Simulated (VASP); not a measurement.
# Li3OF: single point with PBE

The system is Li3OF.

```
O F Li
1.0
     3.53786    0.00000    0.00000
     0.00000    3.53786    0.00000
     0.00000    0.00000    3.53786
O F Li
1 1 3
Direct
  0.00000 0.00000 0.00000
  0.50000 0.50000 0.50000
  0.50000 0.50000 0.00000
  0.50000 0.00000 0.50000
  0.00000 0.50000 0.50000
```

```json
{
 "Program": "VASP 6.6.1",
 "Task": "single point",
 "Functional": "PBE",
 "Potentials or basis": "VASP PAW PBE potentials, release 64 (O, F, Li_sv)",
 "Cutoff": "750 eV",
 "k mesh": "6 × 6 × 6",
 "Occupations": "gaussian, width 0.05 eV",
 "Spin": "no spin polarisation",
 "Dipole correction": "no",
 "Further INCAR settings": "ALGO = Normal; EDIFF = 1e-06; NBANDS = 19"
}
```

| Quantity | Value |
| --- | --- |
| Pressure | 0.7 GPa |
| Band gap on the k mesh | 3.97 eV (least direct gap 4.27 eV) |

Levels at points of the mesh, in eV from the valence-band top:
| k point | band 7 | band 8 | band 9 | band 10 | band 11 | band 12 | band 13 | band 14 | band 15 | band 16 |
| --- | --- | --- | --- | --- | --- | --- | --- | --- | --- | --- |
| (0.00, 0.00, 0.00) | -7.39 | -7.39 | -0.30 | -0.30 | -0.30 | 3.97 | 10.25 | 10.25 | 11.01 | 11.01 |
| (0.50, 0.00, 0.00) | -7.26 | -6.85 | -1.65 | -0.27 | -0.27 | 5.44 | 8.46 | 9.00 | 10.66 | 10.66 |
| (0.50, 0.50, 0.00) | -6.94 | -6.94 | -1.27 | -1.27 | 0.00 | 4.78 | 8.00 | 9.42 | 9.42 | 9.92 |
| (0.50, 0.50, 0.50) | -6.72 | -6.72 | -1.80 | -1.80 | -1.80 | 8.01 | 8.01 | 8.01 | 10.28 | 11.08 |

It took 14 s on 1 thread of Intel(R) Xeon(R) Processor (Emerald Rapids), on a shared host, peak memory 0.18 GiB.

A k mesh can miss the band edges.
